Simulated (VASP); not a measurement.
# KI (I4/mmm) in VASP: electric field gradients with PBE

Aim: the electric field gradients of KI with PBE.

Program: VASP 6.6.1. These are calculated values, not measurements. Logs are shortened: lines on timing, memory, paths and dates and some standing lists are left out, and cuts for length are marked.

## 1. The cell of the first run

The structure is tetragonal, space group I4/mmm (No. 139). Conventional cell: a = 4.911 Å, b = 4.911 Å, c = 7.261 Å, α = 90.00°, β = 90.00°, γ = 90.00°. Within 4.6 Å of K (site symmetry 4/mmm) lie 6 I at 3.47 to 3.63 Å. I (site symmetry 4/mmm) has 6 K at 3.47 to 3.63 Å within 4.6 Å.

## 2. Electric field gradients, PBE (z stretched by +3 % at fixed volume)

The input, INCAR:

```
  PREC = Accurate
  ENCUT = 400
  EDIFF = 1E-8
  ISMEAR = -1
  SIGMA = 0.02
  LREAL = False
  LASPH = True
  NELM = 120
  ALGO = Normal
  ISIF = 2
  LWAVE = False
  LCHARG = False
  GGA = PE
  LEFG = True
  NBANDS = 15
  GGA_COMPAT = False
```

The input, KPOINTS:

```
regular mesh
0
Gamma
  6 6 6
```

The input, POSCAR:

```
KI
1.0
    0.0000000000      3.4728423075      3.6302865000
    3.4728423075      0.0000000000      3.6302865000
    3.4728423075      3.4728423075      0.0000000000
K I
1 1
Direct
    0.0000000000      0.0000000000      0.0000000000
    0.5000000000      0.5000000000      0.5000000000
```

Potentials or basis: VASP PAW PBE potentials, release 64 (K_sv, I).

The run is started by

```
> cat potpaw_PBE.64/K_sv/POTCAR potpaw_PBE.64/I/POTCAR > POTCAR
> mpirun -np 1 vasp_std > vasp.out
```

OUTCAR:

```text
PREC = Accurate
   ENCUT = 400
   EDIFF = 1E-8
   ISMEAR = -1
   LREAL = False
   LASPH = True
   NELM = 120
   ISIF = 2
   GGA = PE

 ion  position               nearest neighbor table
   1  0.000  0.000  0.000-   2 3.47   2 3.47   2 3.47   2 3.47   2 3.63   2 3.63
   2  0.500  0.500  0.500-   1 3.47   1 3.47   1 3.47   1 3.47   1 3.63   1 3.63

  LATTYP: Found a body centered tetragonal cell.
 ALAT       =     4.9113406912
 C/A-ratio  =     1.4783281097

  Lattice vectors:

 A1 = (  -3.4728423075,   0.0000000000,   3.6302865000)
 A2 = (   3.4728423075,   0.0000000000,   3.6302865000)
 A3 = (   0.0000000000,   3.4728423075,  -3.6302865000)

Analysis of symmetry for initial positions (statically):
=====================================================================
 Subroutine PRICEL returns:
 Original cell was already a primitive cell.

 Routine SETGRP: Setting up the symmetry group for a
 body centered tetragonal supercell.

 Subroutine GETGRP returns: Found 16 space group operations
 (whereof 16 operations were pure point group operations)
 out of a pool of 16 trial point group operations.

The static configuration has the point symmetry D_4h.

Analysis of symmetry for dynamics (positions and initial velocities):
=====================================================================
 Subroutine PRICEL returns:
 Original cell was already a primitive cell.

 Routine SETGRP: Setting up the symmetry group for a
 body centered tetragonal supercell.

 Subroutine GETGRP returns: Found 16 space group operations
 (whereof 16 operations were pure point group operations)
 out of a pool of 16 trial point group operations.

The dynamic configuration has the point symmetry D_4h.

 Subroutine INISYM returns: Found 16 space group operations
 (whereof 16 operations are pure point group operations),
 and found     1 'primitive' translations

----------------------------------------------------------------------------------------

                                     Primitive cell

  volume of cell :      87.5671

  direct lattice vectors                    reciprocal lattice vectors
     0.000000000  3.472842308  3.630286500    -0.143974288  0.143974288  0.137730176
[... 135 lines left out ...]

 val. band max:       -0.3744786260   @ k =   0.0000   0.0000   0.0000
 cond. band min:       3.5969747393   @ k =   0.0000   0.0000   0.0000
 fundamental gap:      3.9714533653
 Fermi energy:         0.1191934668

 k-point     1 :       0.0000    0.0000    0.0000
  band No.  band energies     occupation
      1     -28.8648      2.00000
      2     -12.3542      2.00000
      3     -12.3539      2.00000
      4     -12.3539      2.00000
      5     -10.8939      2.00000
      6      -0.3873      2.00000
      7      -0.3745      2.00000
      8      -0.3745      2.00000
      9       3.5970      0.00000
     10       5.9421      0.00000
     11       6.2081      0.00000
     12       6.2081      0.00000
     13       6.7612      0.00000
     14       6.9223      0.00000
[... 401 lines left out ...]
      2     -12.4216      2.00000
      3     -12.3802      2.00000
      4     -12.3695      2.00000
      5     -10.7045      2.00000
      6      -1.3527      2.00000
      7      -0.9146      2.00000
      8      -0.7572      2.00000
      9       4.9361      0.00000
     10       5.8591      0.00000
     11       7.3764      0.00000
     12       7.8564      0.00000
     13       8.5645      0.00000
     14       8.9408      0.00000
     15       9.5326      0.00000

 [... further k-points ...]

------------------------ aborting loop because EDIFF is reached ----------------------------------------

  FORCE on cell =-STRESS in cart. coord.  units (eV):
  Direction    XX          YY          ZZ          XY          YZ          ZX
  --------------------------------------------------------------------------------------
  -------------------------------------------------------------------------------------
  Total        0.6349035      0.6349035      0.0120959      0.0000000      0.0000000      0.0000000
  in kB       11.6165528     11.6165528      0.2213140      0.0000000      0.0000000      0.0000000
  external PRESSURE =       7.8181398 kB  Pullay stress =       0.0000000 kB

 VOLUME and BASIS-vectors are now :
 -----------------------------------------------------------------------------
  energy-cutoff  :      400.00
  volume of cell :       87.57
      direct lattice vectors                 reciprocal lattice vectors
     0.000000000  3.472842308  3.630286500    -0.143974288  0.143974288  0.137730176
     3.472842308  0.000000000  3.630286500     0.143974288 -0.143974288  0.137730176
     3.472842308  3.472842308  0.000000000     0.143974288  0.143974288 -0.137730176

 POSITION                                       TOTAL-FORCE (eV/Angst)
 -----------------------------------------------------------------------------------
      0.00000      0.00000      0.00000         0.000000     -0.000000      0.000000
      3.47284      3.47284      3.63029        -0.000000      0.000000      0.000000
 -----------------------------------------------------------------------------------
    total drift:                                0.000000      0.000000      0.000000

  FREE ENERGIE OF THE ION-ELECTRON SYSTEM (eV)
  ---------------------------------------------------
  free  energy   TOTEN  =        -5.5442529350 eV

  energy  without entropy=       -5.5442529350  energy(sigma->0) =       -5.54425293

 Electric field gradients (V/A^2)
---------------------------------------------------------------------
 ion       V_xx      V_yy      V_zz      V_xy      V_xz      V_yz
---------------------------------------------------------------------
   1      -3.117    -3.117     6.234     0.000     0.000     0.000
   2      -4.734    -4.734     9.468     0.000     0.000     0.000
---------------------------------------------------------------------

 Electric field gradients after diagonalization (V/A^2)
 (convention: |V_zz| > |V_xx| > |V_yy|)
----------------------------------------------------------------------
 ion       V_xx      V_yy      V_zz     asymmetry (V_yy - V_xx)/ V_zz
----------------------------------------------------------------------
   1      -3.117    -3.117     6.234       0.000
   2      -4.734    -4.734     9.468       0.000
----------------------------------------------------------------------

           NMR quadrupolar parameters

 Cq : quadrupolar parameter    Cq=e*Q*V_zz/h
 eta: asymmetry parameters     (V_yy - V_xx)/ V_zz
 Q  : nuclear electric quadrupole moment in mb (millibarn)
----------------------------------------------------------------------
 ion       Cq(MHz)       eta       Q (mb)
----------------------------------------------------------------------
   1       0.015       0.000       1.000
   2       0.023       0.000       1.000
----------------------------------------------------------------------
```

OSZICAR:

```text
N       E                     dE             d eps       ncg     rms          rms(c)
DAV:   1     0.789208541313E+02    0.78921E+02   -0.55734E+03   900   0.740E+02
DAV:   2    -0.582500341349E+00   -0.79503E+02   -0.74685E+02  1180   0.192E+02
DAV:   3    -0.539338207396E+01   -0.48109E+01   -0.47929E+01  1196   0.422E+01
DAV:   4    -0.562352083231E+01   -0.23014E+00   -0.23008E+00  1484   0.856E+00
DAV:   5    -0.562521496759E+01   -0.16941E-02   -0.16941E-02  1252   0.741E-01    0.317E+00
DAV:   6    -0.554258362779E+01    0.82631E-01   -0.95233E-02  1159   0.177E+00    0.226E+00
DAV:   7    -0.553866113269E+01    0.39225E-02   -0.11581E-01  1222   0.169E+00    0.793E-01
DAV:   8    -0.554361143649E+01   -0.49503E-02   -0.12304E-02   936   0.694E-01    0.131E-01
DAV:   9    -0.554408143404E+01   -0.47000E-03   -0.89874E-04  1292   0.173E-01    0.761E-02
DAV:  10    -0.554420705870E+01   -0.12562E-03   -0.12093E-04  1110   0.585E-02    0.206E-02
DAV:  11    -0.554425292793E+01   -0.45869E-04   -0.60635E-05  1096   0.444E-02    0.193E-02
DAV:  12    -0.554425265784E+01    0.27009E-06   -0.28796E-06  1194   0.129E-02    0.971E-03
DAV:  13    -0.554425278579E+01   -0.12795E-06   -0.50140E-07  1152   0.360E-03    0.333E-03
DAV:  14    -0.554425298732E+01   -0.20152E-06   -0.20656E-07  1159   0.220E-03    0.825E-04
DAV:  15    -0.554425289274E+01    0.94572E-07   -0.18459E-08  1165   0.924E-04    0.856E-04
DAV:  16    -0.554425292336E+01   -0.30622E-07   -0.13407E-09   968   0.211E-04    0.265E-04
DAV:  17    -0.554425293505E+01   -0.11684E-07   -0.56728E-10   807   0.128E-04    0.319E-05
DAV:  18    -0.554425293497E+01    0.75488E-10   -0.64763E-11   646   0.521E-05
   1 F= -.55442529E+01 E0= -.55442529E+01  d E =-.249492E-12
```

Wall time 72 s (1 thread of Intel Xeon 8259CL, shared host); peak memory 0.2 GiB.

Results:

- Free energy: -5.5443 eV
- Pressure: 0.8 GPa
- Band gap on the k mesh: 3.97 eV
- Largest electric field gradient by atom: K +6.2; I +9.5 V/Å²

Levels at points of the mesh, in eV from the valence-band top:
| k point | band 6 | band 7 | band 8 | band 9 | band 10 | band 11 |
| --- | --- | --- | --- | --- | --- | --- |
| (0.00, 0.00, 0.00) | -0.01 | 0.00 | 0.00 | 3.97 | 6.32 | 6.58 |
| (0.50, 0.00, 0.00) | -1.34 | -0.36 | -0.34 | 5.52 | 7.72 | 8.00 |
| (0.50, 0.50, 0.00) | -1.04 | -0.33 | -0.33 | 4.94 | 5.78 | 8.03 |
| (0.50, 0.00, 0.50) | -1.00 | -0.42 | -0.37 | 4.91 | 5.79 | 8.13 |

Electric field gradients, principal values (V/Å²):
| atom | least | middle | greatest (by size) |
| --- | --- | --- | --- |
| 1 K | -3.117 | -3.117 | 6.234 |
| 2 I | -4.734 | -4.734 | 9.468 |

Caveat: without QUAD_EFG the Cq values of the log hold for a quadrupole moment of 1 mb, not for the nuclei; spin-orbit coupling is left out, which moves the levels of the heavy elements.
